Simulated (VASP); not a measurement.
A run of VASP 6.6.1 is set up as follows.

INCAR

```
SYSTEM = CsSnI3
ALGO = Normal
EDIFF = 1E-6
ENCUT = 500
GGA = PS
GGA_COMPAT = .FALSE.
ISIF = 2
ISMEAR = 0
LASPH = .TRUE.
LCHARG = .FALSE.
LREAL = .FALSE.
LWAVE = .FALSE.
NBANDS = 30
NELM = 120
PREC = Accurate
SIGMA = 0.01
```

Contents of KPOINTS:

```
k-points
0
G
  3 3 3
  0 0 0
```

File POSCAR:

```
CsSnI3
1.0
    6.0790175149      0.0000000000      0.0000000000
    0.0000000000      6.0790175149      0.0000000000
    0.0000000000      0.0000000000      6.0790175149
Cs Sn I
1 1 3
Direct
    0.0000000000      0.0000000000      0.0000000000
    0.5000000000      0.5000000000      0.5000000000
    0.0000000000      0.5000000000      0.5000000000
    0.5000000000      0.0000000000      0.5000000000
    0.5000000000      0.5000000000      0.0000000000
```

Potentials or basis: VASP PAW PBE potentials, release 64 (Cs_sv, Sn_d, I).

Launch:

```console
$ cat potpaw_PBE.64/Cs_sv/POTCAR potpaw_PBE.64/Sn_d/POTCAR potpaw_PBE.64/I/POTCAR > POTCAR
$ mpirun -np 1 vasp_std > vasp.out
```

Task: What does it give for the pressure?

Result: 0.1 GPa.

Task: Estimate the band gap on the k mesh.

Result: 3.11 eV.

Caveat: the PAW data sets were made with another functional, which shifts forces and pressure a little; spin-orbit coupling is left out, which moves the levels of the heavy elements; an odd mesh through Γ misses points on the zone boundary, where band edges can lie.

The PBEsol single point behind this (5 atoms in its input) took 40 s on one MPI rank of Intel Xeon 8481C. The host was shared with other jobs, which can slow a run.
